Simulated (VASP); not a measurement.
# BAs (F-43m) in VASP: a series of runs

The runs below take BAs through single point, with r2SCAN+rVV10.

Program: VASP 6.6.1. These are calculated values, not measurements. Logs are shortened: lines on timing, memory, paths and dates and some standing lists are left out, and cuts for length are marked.

### 1 The cell of the first run

Symmetry: F-43m, No. 216, cubic system. Conventional cell: a = 4.822 Å, b = 4.822 Å, c = 4.822 Å, α = 90.00°, β = 90.00°, γ = 90.00°. Within 2.8 Å of B (site symmetry -43m) lie 4 As at 2.09 Å. Within 2.8 Å of As (site symmetry -43m) lie 4 B at 2.09 Å.

### 2 Single point, r2SCAN+rVV10 (14.01 Å³/atom)

Input file POSCAR:

```
BAs
1.0
    0.0000000000      2.4109354155      2.4109354155
    2.4109354155      0.0000000000      2.4109354155
    2.4109354155      2.4109354155      0.0000000000
B As
1 1
Direct
    0.0000000000      0.0000000000      0.0000000000
    0.2500000000      0.2500000000      0.2500000000
```

Input file INCAR.step1:

```
SYSTEM = BAs
PREC     = Accurate       ! precision mode
ENCUT    = 550            ! plane-wave cutoff, eV
ISMEAR   = 0              ! smearing method
SIGMA    = 0.02           ! smearing width, eV
LREAL    = .False.        ! projectors in reciprocal space
LASPH    = .True.         ! aspherical terms in the spheres
NELM     = 120            ! most SCF steps
NBANDS   = 11             ! bands
GGA      = PE             ! functional
ALGO     = Normal         ! electronic algorithm
EDIFF    = 1E-5           ! SCF threshold, eV
LWAVE    = .True.         ! write WAVECAR
LCHARG   = .False.        ! write CHGCAR
GGA_COMPAT= .False.
```

Input file INCAR.step2:

```
SYSTEM = BAs
PREC     = Accurate       ! precision mode
ENCUT    = 550            ! plane-wave cutoff, eV
EDIFF    = 1E-6           ! SCF threshold, eV
ISMEAR   = 0              ! smearing method
SIGMA    = 0.02           ! smearing width, eV
LREAL    = .False.        ! projectors in reciprocal space
LASPH    = .True.         ! aspherical terms in the spheres
NELM     = 120            ! most SCF steps
ALGO     = Normal         ! electronic algorithm
ISIF     = 2              ! what is computed and relaxed
LWAVE    = .False.        ! write WAVECAR
LCHARG   = .False.        ! write CHGCAR
METAGGA  = R2SCAN         ! meta-GGA
LMIXTAU  = .True.       
LUSE_VDW = .True.       
IVDW_NL  = 2            
BPARAM   = 11.95        
CPARAM   = 0.0093       
NBANDS   = 11             ! bands
ISTART   = 1            
GGA_COMPAT= .False.
```

Input file KPOINTS:

```
regular mesh
0
Gamma
  10 10 10
  0 0 0
```

Potentials or basis: VASP PAW PBE potentials, release 64 (B, As).

Started as:

```
$ cat potpaw_PBE.64/B/POTCAR potpaw_PBE.64/As/POTCAR > POTCAR
$ cp INCAR.step1 INCAR
$ mpirun -np 1 vasp_std > vasp.out
$ cp INCAR.step2 INCAR
$ mpirun -np 1 vasp_std > vasp.out
```

OUTCAR:

```text
SYSTEM = BAs
   PREC = Accurate
   ENCUT = 550
   EDIFF = 1E-6
   ISMEAR = 0
   LREAL = .False.
   LASPH = .True.
   NELM = 120
   ISIF = 2
   METAGGA = R2SCAN
   IVDW_NL = 2
   BPARAM = 11.95
   ISTART = 1

 ion  position               nearest neighbor table
   1  0.000  0.000  0.000-   2 2.09   2 2.09   2 2.09   2 2.09
   2  0.250  0.250  0.250-   1 2.09   1 2.09   1 2.09   1 2.09

  LATTYP: Found a face centered cubic cell.
 ALAT       =     4.8218708310

  Lattice vectors:

 A1 = (   0.0000000000,   2.4109354155,   2.4109354155)
 A2 = (   2.4109354155,   0.0000000000,   2.4109354155)
 A3 = (   2.4109354155,   2.4109354155,   0.0000000000)

Analysis of symmetry for initial positions (statically):
=====================================================================
 Subroutine PRICEL returns:
 Original cell was already a primitive cell.

 Routine SETGRP: Setting up the symmetry group for a
 face centered cubic supercell.

 Subroutine GETGRP returns: Found 24 space group operations
 (whereof 24 operations were pure point group operations)
 out of a pool of 48 trial point group operations.

The static configuration has the point symmetry T_d .

Analysis of symmetry for dynamics (positions and initial velocities):
=====================================================================
 Subroutine PRICEL returns:
 Original cell was already a primitive cell.

 Routine SETGRP: Setting up the symmetry group for a
 face centered cubic supercell.

 Subroutine GETGRP returns: Found 24 space group operations
 (whereof 24 operations were pure point group operations)
 out of a pool of 48 trial point group operations.

The dynamic configuration has the point symmetry T_d .

 Subroutine INISYM returns: Found 24 space group operations
 (whereof 24 operations are pure point group operations),
 and found     1 'primitive' translations

----------------------------------------------------------------------------------------

                                     Primitive cell

  volume of cell :      28.0277

  direct lattice vectors                    reciprocal lattice vectors
     0.000000000  2.410935416  2.410935416    -0.207388384  0.207388384  0.207388384
     2.410935416  0.000000000  2.410935416     0.207388384 -0.207388384  0.207388384
     2.410935416  2.410935416  0.000000000     0.207388384  0.207388384 -0.207388384

  length of vectors
     3.409577563  3.409577563  3.409577563     0.359207218  0.359207218  0.359207218

  position of ions in fractional coordinates (direct lattice)
     0.000000000  0.000000000  0.000000000
     0.250000000  0.250000000  0.250000000

  ion indices of the primitive-cell ions
   primitive index   ion index
                 1           1
                 2           2

----------------------------------------------------------------------------------------

 KPOINTS: regular mesh

Automatic generation of k-mesh.
 Grid dimensions read from file:
 generate k-points for:   10   10   10

 Generating k-lattice:

  Cartesian coordinates                     Fractional coordinates (reciprocal lattice)
    -0.020738838  0.020738838  0.020738838     0.100000000  0.000000000  0.000000000
     0.020738838 -0.020738838  0.020738838     0.000000000  0.100000000  0.000000000
     0.020738838  0.020738838 -0.020738838     0.000000000  0.000000000  0.100000000

  Length of vectors
     0.035920722  0.035920722  0.035920722

  Shift w.r.t. Gamma in fractional coordinates (k-lattice)
     0.000000000  0.000000000  0.000000000

 Subroutine IBZKPT returns following result:
 ===========================================

 Found     47 irreducible k-points:

 Following reciprocal coordinates:
            Coordinates               Weight
  0.000000  0.000000  0.000000      1.000000
  0.100000  0.000000  0.000000      8.000000
  0.200000  0.000000  0.000000      8.000000
  0.300000  0.000000  0.000000      8.000000
  0.400000  0.000000  0.000000      8.000000
  0.500000  0.000000  0.000000      4.000000
[... 16 lines left out ...]
  0.300000  0.300000  0.000000      6.000000
  0.400000  0.300000  0.000000     24.000000
 [... further k-points ...]
   k-points           NKPTS =     47   k-points in BZ     NKDIM =     47   number of bands    NBANDS=     11
   number of dos      NEDOS =    301   number of ions     NIONS =      2
   total plane-waves  NPLWV =  21952
   dimension x,y,z NGX =    28 NGY =   28 NGZ =   28
   dimension x,y,z NGXF=    56 NGYF=   56 NGZF=   56
   ions per type =               1   1
   NGX,Y,Z   is equivalent  to a cutoff of  13.65, 13.65, 13.65 a.u.
   NGXF,Y,Z  is equivalent  to a cutoff of  27.30, 27.30, 27.30 a.u.
 SYSTEM =  BAs
   PREC   = accura    normal or accurate (medium, high low for compatibility)
   ISTART =      1    job   : 0-new  1-cont  2-samecut
   ICHARG =      0    charge: 1-file 2-atom 10-const
   ISPIN  =      1    spin polarized calculation?
   LNONCOLLINEAR =      F non collinear calculations
   LSORBIT =      F    spin-orbit coupling
   LASPH  =      T    aspherical Exc in radial PAW
   ENCUT  =  550.0 eV  40.42 Ry    6.36 a.u.   6.52  6.52  6.52*2*pi/ulx,y,z
   NELM   =    120;   NELMIN=  2; NELMDL=  0     # of ELM steps
   EDIFF  = 0.1E-05   stopping-criterion for ELM
   LREAL  =      F    real-space projection
   EDIFFG = 0.1E-04   stopping-criterion for IOM
   NSW    =      0    number of steps for IOM
   IBRION =     -1    ionic relax: 0-MD 1-quasi-New 2-CG
   NFREE  =      0    steps in history (QN), initial steepest desc. (CG)
   ISIF   =      2    stress and relaxation
   ISYM   =      2    0-nonsym 1-usesym 2-fastsym
   POTIM  = 0.5000    time-step for ionic-motion
   TEBEG  =    0.0;   TEEND  =   0.0 temperature during run
   PSTRESS=    0.0 pullay stress
   NELECT =       8.0000    total number of electrons
   NUPDOWN=      -1.0000    fix difference up-down
   EMIN   =  10.00;   EMAX   =-10.00  energy-range for DOS
   EFERMI =   0.00;   METHOD = LEGACY
   ISMEAR =     0;   SIGMA  =   0.02  broadening in eV -4-tet -1-fermi 0-gaus
   EFERMI_NEDOS =   21; number of points for ismear=-14 and -15
   IALGO  =     38    algorithm
   IMIX   =      4    mixing-type and parameters
     AMIX     =   0.40;   BMIX     =  1.00
     AMIX_MAG =   1.60;   BMIX_MAG =  1.00
  volume/ion in A,a.u.               =      14.01        94.57
  Fermi-wavevector in a.u.,A,eV,Ry     =   1.077894  2.036924 15.807994  1.161855
  Thomas-Fermi vector in A             =   2.213818
   LORBIT       =      0    0 simple, 1 ext, 2 COOP (PROOUT), +10 PAW based schemes
   METAGGA = R2SCAN    functional components
   LHFCALC =     F    Hartree Fock is set to
   AEXX    =    0.0000 exact exchange contribution
   IVDW_NL    =     2    kernel type
   BPARAM     =11.9500
   IVDW    =     0    specifies the selected vdW correction
   LEPSILON=     F    determine dielectric tensor
   LRPA    =     F    only Hartree local field effects (RPA)
 non-spin polarized calculation
 Gauss-broadening in eV      SIGMA  =   0.02
  energy-cutoff  :      550.00
  volume of cell :       28.03
 maximum number of plane-waves:       869
 NGX is ok and might be reduce to    28

 number of electron       8.0000000 magnetization

 Free energy of the ion-electron system (eV)
  ---------------------------------------------------
  ext. energy  EPLUGINS =         0.00000000
  ---------------------------------------------------
  free energy    TOTEN  =       -22.13160591 eV

  energy without entropy =      -22.13160591  energy(sigma->0) =      -22.13160591

 E-fermi :   5.8261     XC(G=0): -11.0448

 val. band max:        5.7146485583   @ k =   0.0000   0.0000   0.0000
 cond. band min:       7.0777884337   @ k =   0.4000   0.4000   0.0000
 fundamental gap:      1.3631398755
 Fermi energy:         5.8261011089

 k-point     1 :       0.0000    0.0000    0.0000
  band No.  band energies     occupation
      1     -10.1906      2.00000
      2       5.7146      2.00000
      3       5.7146      2.00000
      4       5.7146      2.00000
      5       9.1210      0.00000
      6       9.1210      0.00000
      7       9.1210      0.00000
      8      10.4902      0.00000
      9      15.8540      0.00000
     10      19.0340      0.00000
     11      19.0340      0.00000

 k-point     2 :       0.1000    0.0000    0.0000
  band No.  band energies     occupation
      1     -10.0222      2.00000
      2       4.2596      2.00000
      3       5.4028      2.00000
      4       5.4028      2.00000
      5       9.2905      0.00000
      6       9.5332      0.00000
      7       9.5332      0.00000
      8      11.4287      0.00000
      9      16.4961      0.00000
     10      18.0331      0.00000
     11      18.0331      0.00000

 k-point     3 :       0.2000    0.0000    0.0000
  band No.  band energies     occupation
      1      -9.5258      2.00000
      2       1.8171      2.00000
      3       4.8076      2.00000
      4       4.8076      2.00000
      5       9.0597      0.00000
      6      10.2827      0.00000
      7      10.2827      0.00000
      8      13.2164      0.00000
      9      17.3171      0.00000
     10      17.3171      0.00000
     11      17.4985      0.00000
[... 267 lines left out ...]
 k-point    23 :       0.3000    0.3000    0.0000
  band No.  band energies     occupation
      1      -8.2241      2.00000
      2       0.2452      2.00000
      3       2.4352      2.00000
      4       2.4352      2.00000
      5       7.2907      0.00000
      6       9.6445      0.00000
      7      14.5194      0.00000
      8      14.5194      0.00000
      9      17.2217      0.00000
     10      21.2645      0.00000
     11      21.3437      0.00000

 k-point    24 :       0.4000    0.3000    0.0000
  band No.  band energies     occupation
      1      -7.4765      2.00000
      2      -1.0402      2.00000
      3       1.6413      2.00000
      4       2.1295      2.00000
      5       7.6033      0.00000
      6       9.3744      0.00000
      7      14.9163      0.00000
      8      15.1670      0.00000
      9      18.3831      0.00000
     10      22.0771      0.00000
     11      22.1020      0.00000

 [... further k-points ...]

------------------------ aborting loop because EDIFF is reached ----------------------------------------

  FORCE on cell =-STRESS in cart. coord.  units (eV):
  Direction    XX          YY          ZZ          XY          YZ          ZX
  --------------------------------------------------------------------------------------
  -------------------------------------------------------------------------------------
  Total       -0.6323102     -0.6323102     -0.6323102     -0.0000000     -0.0000000      0.0000000
  in kB      -36.1454826    -36.1454826    -36.1454826     -0.0000000     -0.0000000      0.0000000
  external PRESSURE =     -36.1454826 kB  Pullay stress =       0.0000000 kB

 VOLUME and BASIS-vectors are now :
 -----------------------------------------------------------------------------
  energy-cutoff  :      550.00
  volume of cell :       28.03
      direct lattice vectors                 reciprocal lattice vectors
     0.000000000  2.410935416  2.410935416    -0.207388384  0.207388384  0.207388384
     2.410935416  0.000000000  2.410935416     0.207388384 -0.207388384  0.207388384
     2.410935416  2.410935416  0.000000000     0.207388384  0.207388384 -0.207388384

 POSITION                                       TOTAL-FORCE (eV/Angst)
 -----------------------------------------------------------------------------------
      0.00000      0.00000      0.00000         0.000000      0.000000      0.000000
      1.20547      1.20547      1.20547        -0.000000     -0.000000     -0.000000
 -----------------------------------------------------------------------------------
    total drift:                               -0.000000     -0.000000     -0.000000

  FREE ENERGIE OF THE ION-ELECTRON SYSTEM (eV)
  ---------------------------------------------------
  free  energy   TOTEN  =       -22.1316059137 eV

  energy  without entropy=      -22.1316059137  energy(sigma->0) =      -22.13160591
```

Run time: 2 min. Hardware: 1 thread of Intel Xeon (Emerald Rapids), shared host; peak memory 0.27 GiB.

Results:

```yaml
Free_energy: -22.1316 eV
Pressure: -3.6 GPa
Band_gap_on_the_k_mesh: 1.36 eV (least direct gap 3.41 eV)
```

Levels at points of the mesh, in eV from the valence-band top:
```csv
k point,band 1,band 2,band 3,band 4,band 5,band 6,band 7,band 8,band 9
"(0.00, 0.00, 0.00)",-15.91,0.00,0.00,0.00,3.41,3.41,3.41,4.78,10.14
"(0.50, 0.00, 0.00)",-12.98,-9.05,-1.89,-1.89,2.79,5.01,5.01,9.45,13.36
"(0.50, 0.50, 0.00)",-11.59,-8.91,-4.20,-4.20,1.61,1.68,11.88,11.88,13.58
```

Caveat: the cell stands under tension; the PAW data sets were made with another functional, which shifts forces and pressure a little.

(Continued in part 2 of 2.)
